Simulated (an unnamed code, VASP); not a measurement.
**One calculation of Sr, two programs**

```
Sr
1.0
    -2.62162    2.62162    2.43553
     2.62162   -2.62162    2.43553
     2.62162    2.62162   -2.43553
Sr
1
Direct
  0.00000 0.00000 0.00000
```

Alike in both runs: task relaxation of cell and atoms; functional PBEsol; k mesh 12 × 12 × 12; occupations gaussian, width 0.1 eV; no spin polarisation.

```csv
,VASP,unnamed code
version,VASP 6.6.1,unnamed code
potentials or method,"VASP PAW PBE potentials, release 64 (Sr_sv), cutoff 600 eV","scalar-relativistic, plane waves, PAW"
valence electrons in the cell,10,10
```

The unnamed code gave:

- gap on the k mesh at the Fermi level, each at its own relaxed structure (eV): none
- relaxed volume (Å³/atom): 50.85
- relaxed length of the cell vector where the two differ most in proportion (Å): 4.042

**Question.** Which values does VASP return?

**Answer.** gap on the k mesh at the Fermi level, each at its own relaxed structure (eV): none; relaxed volume (Å³/atom): 50.98; relaxed length of the cell vector where the two differ most in proportion (Å): 4.046.

VASP's potentials were made for PBE, not for PBEsol. A gap of «none» marks a metal or a gap that the smearing closes.

Noted on VASP's run: the volume moved by over 15 %.

Time and hardware:

|  | VASP | unnamed code |
| --- | --- | --- |
| wall time | not given | 17 s |
| run on | 1 core | 1 thread |
| processor | AMD EPYC 7R43 (Zen 3) | not recorded |
| launch command | `mpirun -np 1 vasp_std > vasp.out` | `dft run input.yaml --threads 1 --pin off --max-ram 1331MiB --backend cpu --events-out ev --progress --plain --runs-dir out` |

Each time is that of a single run on a host shared with other jobs, which can slow it. The unnamed code's time covers its whole relaxation, of 8 steps. The unnamed code was a development build. These times show the scale of the cost.
